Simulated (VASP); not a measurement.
# TaF (F-43m) in VASP: single point with r2SCAN

Aim: the single point of TaF with r2SCAN.

Everything below comes from runs of VASP 6.6.1. Logs are shortened: lines on timing, memory, paths and dates and some standing lists are left out, and cuts for length are marked.

## Step 1: The cell of the first run

The structure is cubic, space group F-43m (No. 216). Conventional cell: a = 4.874 Å, b = 4.874 Å, c = 4.874 Å, α = 90.00°, β = 90.00°, γ = 90.00°. Within 2.8 Å of Ta (site symmetry -43m) lie 4 F at 2.11 Å. F (site symmetry -43m) has 4 Ta at 2.11 Å within 2.8 Å.

## Step 2: Single point, r2SCAN

Input file POSCAR:

```
TaF
1.0
    0.0000000000      2.4372320000      2.4372320000
    2.4372320000      0.0000000000      2.4372320000
    2.4372320000      2.4372320000      0.0000000000
Ta F
1 1
Direct
    0.0000000000      0.0000000000      0.0000000000
    0.2500000000      0.2500000000      0.2500000000
```

Input file INCAR.step1:

```
PREC = Accurate ; ENCUT = 660
ISMEAR = 0 ; SIGMA = 0.0967
LREAL = False ; LASPH = True
NELM = 120 ; NBANDS = 16
GGA = PE ; ALGO = Normal
EDIFF = 1E-5 ; LWAVE = True
LCHARG = False ; GGA_COMPAT = False
```

Input file INCAR.step2:

```
PREC = Accurate ; ENCUT = 660
EDIFF = 1E-6 ; ISMEAR = 0
SIGMA = 0.0967 ; LREAL = False
LASPH = True ; NELM = 120
ALGO = Normal ; ISIF = 2
LWAVE = False ; LCHARG = False
METAGGA = R2SCAN ; LMIXTAU = True
NBANDS = 16 ; ISTART = 1
GGA_COMPAT = False
```

Input file KPOINTS:

```
regular mesh
0
Gamma
  12 12 12
```

Potentials or basis: VASP PAW PBE potentials, release 64 (Ta_pv, F).

Started as:

```bash
$ cat potpaw_PBE.64/Ta_pv/POTCAR potpaw_PBE.64/F/POTCAR > POTCAR
$ cp INCAR.step1 INCAR
$ mpirun -np 1 vasp_std > vasp.out
$ cp INCAR.step2 INCAR
$ mpirun -np 1 vasp_std > vasp.out
```

OUTCAR:

```text
PREC = Accurate
   ENCUT = 660
   EDIFF = 1E-6
   ISMEAR = 0
   LREAL = False
   LASPH = True
   NELM = 120
   ISIF = 2
   METAGGA = R2SCAN
   ISTART = 1

 ion  position               nearest neighbor table
   1  0.000  0.000  0.000-   2 2.11   2 2.11   2 2.11   2 2.11
   2  0.250  0.250  0.250-   1 2.11   1 2.11   1 2.11   1 2.11

  LATTYP: Found a face centered cubic cell.
 ALAT       =     4.8744640000

  Lattice vectors:

 A1 = (   0.0000000000,   2.4372320000,   2.4372320000)
 A2 = (   2.4372320000,   0.0000000000,   2.4372320000)
 A3 = (   2.4372320000,   2.4372320000,   0.0000000000)

Analysis of symmetry for initial positions (statically):
=====================================================================
 Subroutine PRICEL returns:
 Original cell was already a primitive cell.

 Routine SETGRP: Setting up the symmetry group for a
 face centered cubic supercell.

 Subroutine GETGRP returns: Found 24 space group operations
 (whereof 24 operations were pure point group operations)
 out of a pool of 48 trial point group operations.

The static configuration has the point symmetry T_d .

Analysis of symmetry for dynamics (positions and initial velocities):
=====================================================================
 Subroutine PRICEL returns:
 Original cell was already a primitive cell.

 Routine SETGRP: Setting up the symmetry group for a
 face centered cubic supercell.

 Subroutine GETGRP returns: Found 24 space group operations
 (whereof 24 operations were pure point group operations)
 out of a pool of 48 trial point group operations.

The dynamic configuration has the point symmetry T_d .

 Subroutine INISYM returns: Found 24 space group operations
 (whereof 24 operations are pure point group operations),
 and found     1 'primitive' translations

----------------------------------------------------------------------------------------

                                     Primitive cell

  volume of cell :      28.9548

  direct lattice vectors                    reciprocal lattice vectors
     0.000000000  2.437232000  2.437232000    -0.205150761  0.205150761  0.205150761
     2.437232000  0.000000000  2.437232000     0.205150761 -0.205150761  0.205150761
     2.437232000  2.437232000  0.000000000     0.205150761  0.205150761 -0.205150761

  length of vectors
     3.446766549  3.446766549  3.446766549     0.355331542  0.355331542  0.355331542

  position of ions in fractional coordinates (direct lattice)
     0.000000000  0.000000000  0.000000000
     0.250000000  0.250000000  0.250000000

  ion indices of the primitive-cell ions
   primitive index   ion index
                 1           1
                 2           2

----------------------------------------------------------------------------------------

 KPOINTS: regular mesh

Automatic generation of k-mesh.
 Grid dimensions read from file:
 generate k-points for:   12   12   12

 Generating k-lattice:

  Cartesian coordinates                     Fractional coordinates (reciprocal lattice)
    -0.017095897  0.017095897  0.017095897     0.083333333  0.000000000  0.000000000
     0.017095897 -0.017095897  0.017095897     0.000000000  0.083333333  0.000000000
     0.017095897  0.017095897 -0.017095897     0.000000000  0.000000000  0.083333333

  Length of vectors
     0.029610962  0.029610962  0.029610962

  Shift w.r.t. Gamma in fractional coordinates (k-lattice)
     0.000000000  0.000000000  0.000000000

 Subroutine IBZKPT returns following result:
 ===========================================

 Found     72 irreducible k-points:

 Following reciprocal coordinates:
            Coordinates               Weight
  0.000000  0.000000  0.000000      1.000000
  0.083333  0.000000  0.000000      8.000000
  0.166667  0.000000  0.000000      8.000000
  0.250000  0.000000  0.000000      8.000000
  0.333333  0.000000  0.000000      8.000000
  0.416667  0.000000  0.000000      8.000000
[... 16 lines left out ...]
  0.500000  0.166667  0.000000     24.000000
 -0.416667  0.166667  0.000000     24.000000
 [... further k-points ...]
   k-points           NKPTS =     72   k-points in BZ     NKDIM =     72   number of bands    NBANDS=     16
   number of dos      NEDOS =    301   number of ions     NIONS =      2
   total plane-waves  NPLWV =  27000
   dimension x,y,z NGX =    30 NGY =   30 NGZ =   30
   dimension x,y,z NGXF=    60 NGYF=   60 NGZF=   60
   ions per type =               1   1
   NGX,Y,Z   is equivalent  to a cutoff of  14.47, 14.47, 14.47 a.u.
   NGXF,Y,Z  is equivalent  to a cutoff of  28.94, 28.94, 28.94 a.u.
 SYSTEM =  unknown system
   PREC   = accura    normal or accurate (medium, high low for compatibility)
   ISTART =      1    job   : 0-new  1-cont  2-samecut
   ICHARG =      0    charge: 1-file 2-atom 10-const
   ISPIN  =      1    spin polarized calculation?
   LNONCOLLINEAR =      F non collinear calculations
   LSORBIT =      F    spin-orbit coupling
   LASPH  =      T    aspherical Exc in radial PAW
   ENCUT  =  660.0 eV  48.51 Ry    6.96 a.u.   7.22  7.22  7.22*2*pi/ulx,y,z
   NELM   =    120;   NELMIN=  2; NELMDL=  0     # of ELM steps
   EDIFF  = 0.1E-05   stopping-criterion for ELM
   LREAL  =      F    real-space projection
   EDIFFG = 0.1E-04   stopping-criterion for IOM
   NSW    =      0    number of steps for IOM
   IBRION =     -1    ionic relax: 0-MD 1-quasi-New 2-CG
   NFREE  =      0    steps in history (QN), initial steepest desc. (CG)
   ISIF   =      2    stress and relaxation
   ISYM   =      2    0-nonsym 1-usesym 2-fastsym
   POTIM  = 0.5000    time-step for ionic-motion
   TEBEG  =    0.0;   TEEND  =   0.0 temperature during run
   PSTRESS=    0.0 pullay stress
   NELECT =      18.0000    total number of electrons
   NUPDOWN=      -1.0000    fix difference up-down
   EMIN   =  10.00;   EMAX   =-10.00  energy-range for DOS
   EFERMI =   0.00;   METHOD = LEGACY
   ISMEAR =     0;   SIGMA  =   0.10  broadening in eV -4-tet -1-fermi 0-gaus
   EFERMI_NEDOS =   21; number of points for ismear=-14 and -15
   IALGO  =     38    algorithm
   IMIX   =      4    mixing-type and parameters
     AMIX     =   0.40;   BMIX     =  1.00
     AMIX_MAG =   1.60;   BMIX_MAG =  1.00
  volume/ion in A,a.u.               =      14.48        97.70
  Fermi-wavevector in a.u.,A,eV,Ry     =   1.397201  2.640326 26.560883  1.952170
  Thomas-Fermi vector in A             =   2.520480
   LORBIT       =      0    0 simple, 1 ext, 2 COOP (PROOUT), +10 PAW based schemes
   METAGGA = R2SCAN    functional components
   LHFCALC =     F    Hartree Fock is set to
   AEXX    =    0.0000 exact exchange contribution
   IVDW    =     0    specifies the selected vdW correction
   LEPSILON=     F    determine dielectric tensor
   LRPA    =     F    only Hartree local field effects (RPA)
 non-spin polarized calculation
 Gauss-broadening in eV      SIGMA  =   0.10
  energy-cutoff  :      660.00
  volume of cell :       28.95
 maximum number of plane-waves:      1139
 NGX is ok and might be reduce to    30

 number of electron      18.0000004 magnetization

 Free energy of the ion-electron system (eV)
  ---------------------------------------------------
  ext. energy  EPLUGINS =         0.00000000
  ---------------------------------------------------
  free energy    TOTEN  =       -52.39012881 eV

  energy without entropy =      -52.38552546  energy(sigma->0) =      -52.38782714

 E-fermi :   5.9161     XC(G=0): -12.4004

 val. band max:        5.8911112807   @ k =  -0.3333   0.2500   0.0000
 cond. band min:       5.9285012506   @ k =  -0.0833   0.0833   0.0000
 fundamental gap:      0.0373899699
 Fermi energy:         5.9161310055

 k-point     1 :       0.0000    0.0000    0.0000
  band No.  band energies     occupation
      1     -31.4168      2.00000
      2     -31.4168      2.00000
      3     -31.4168      2.00000
      4     -24.3315      2.00000
      5      -5.2059      2.00000
      6      -5.2059      2.00000
[... 8 lines left out ...]
     15      18.9141      0.00000
     16      18.9141      0.00000

 k-point     2 :       0.0833    0.0000    0.0000
  band No.  band energies     occupation
      1     -31.4507      2.00000
      2     -31.4198      2.00000
      3     -31.4198      2.00000
      4     -24.2961      2.00000
      5      -5.2441      2.00000
      6      -5.1817      2.00000
[... 8 lines left out ...]
     15      17.7455      0.00000
     16      19.0879      0.00000

 k-point     3 :       0.1667    0.0000    0.0000
  band No.  band energies     occupation
      1     -31.5411      2.00000
      2     -31.4279      2.00000
      3     -31.4279      2.00000
      4     -24.2025      2.00000
      5      -5.3114      2.00000
      6      -5.1177      2.00000
[... 8 lines left out ...]
     15      15.8918      0.00000
     16      19.5603      0.00000

 k-point     4 :       0.2500    0.0000    0.0000
  band No.  band energies     occupation
      1     -31.6601      2.00000
      2     -31.4390      2.00000
      3     -31.4390      2.00000
      4     -24.0817      2.00000
      5      -5.3274      2.00000
      6      -5.0340      2.00000
[... 8 lines left out ...]
     15      15.3341      0.00000
     16      20.1418      0.00000
[... 324 lines left out ...]
 k-point    22 :       0.4167    0.1667    0.0000
  band No.  band energies     occupation
      1     -31.8124      2.00000
      2     -31.4979      2.00000
      3     -31.4771      2.00000
      4     -23.8726      2.00000
      5      -5.3471      2.00000
      6      -4.8381      2.00000
[... 8 lines left out ...]
     15      15.3318      0.00000
     16      18.7064      0.00000

 k-point    23 :       0.5000    0.1667    0.0000
  band No.  band energies     occupation
      1     -31.8603      2.00000
      2     -31.5170      2.00000
      3     -31.4780      2.00000
      4     -23.8182      2.00000
      5      -5.1976      2.00000
      6      -4.8447      2.00000
[... 8 lines left out ...]
     15      15.3312      0.00000
     16      18.1749      0.00000

 k-point    24 :      -0.4167    0.1667    0.0000
  band No.  band energies     occupation
      1     -31.8643      2.00000
      2     -31.5275      2.00000
      3     -31.4722      2.00000
      4     -23.8113      2.00000
      5      -5.0961      2.00000
      6      -4.8971      2.00000
[... 8 lines left out ...]
     15      15.3311      0.00000
     16      17.6233      0.00000

 [... further k-points ...]

------------------------ aborting loop because EDIFF is reached ----------------------------------------

  FORCE on cell =-STRESS in cart. coord.  units (eV):
  Direction    XX          YY          ZZ          XY          YZ          ZX
  --------------------------------------------------------------------------------------
  -------------------------------------------------------------------------------------
  Total        0.2337649      0.2337649      0.2337649      0.0000000     -0.0000000      0.0000000
  in kB       12.9350820     12.9350820     12.9350820      0.0000000     -0.0000000      0.0000000
  external PRESSURE =      12.9350820 kB  Pullay stress =       0.0000000 kB

 VOLUME and BASIS-vectors are now :
 -----------------------------------------------------------------------------
  energy-cutoff  :      660.00
  volume of cell :       28.95
      direct lattice vectors                 reciprocal lattice vectors
     0.000000000  2.437232000  2.437232000    -0.205150761  0.205150761  0.205150761
     2.437232000  0.000000000  2.437232000     0.205150761 -0.205150761  0.205150761
     2.437232000  2.437232000  0.000000000     0.205150761  0.205150761 -0.205150761

 POSITION                                       TOTAL-FORCE (eV/Angst)
 -----------------------------------------------------------------------------------
      0.00000      0.00000      0.00000        -0.000000     -0.000000      0.000000
      1.21862      1.21862      1.21862         0.000000      0.000000     -0.000000
 -----------------------------------------------------------------------------------
    total drift:                               -0.000000     -0.000000     -0.000000

  FREE ENERGIE OF THE ION-ELECTRON SYSTEM (eV)
  ---------------------------------------------------
  free  energy   TOTEN  =       -52.3901288094 eV

  energy  without entropy=      -52.3855254629  energy(sigma->0) =      -52.38782714
```

Wall time 4.5 min (1 thread of Intel Xeon 8481C, shared host); peak memory 0.21 GiB.

What came out:

```yaml
Free_energy: -52.3901 eV
Pressure: 1.3 GPa
Band_gap_on_the_k_mesh: zero (bands 9 and 10 overlap by 0.58 eV)
```

Levels at points of the mesh, in eV from the Fermi level:
| k point | band 7 | band 8 | band 9 | band 10 | band 11 | band 12 |
| --- | --- | --- | --- | --- | --- | --- |
| (0.00, 0.00, 0.00) | -11.12 | -4.67 | 0.39 | 0.39 | 2.41 | 2.41 |
| (0.50, 0.00, 0.00) | -10.80 | -1.73 | 0.22 | 0.22 | 1.95 | 2.52 |
| (0.50, 0.50, 0.00) | -10.33 | -2.45 | -1.53 | 1.81 | 2.65 | 2.65 |

Caveat: the PAW data sets were made with another functional, which shifts forces and pressure a little; spin-orbit coupling is left out, which moves the levels of the heavy elements.

The gap in the log of VASP goes by the Fermi energy; the results here count the filled bands.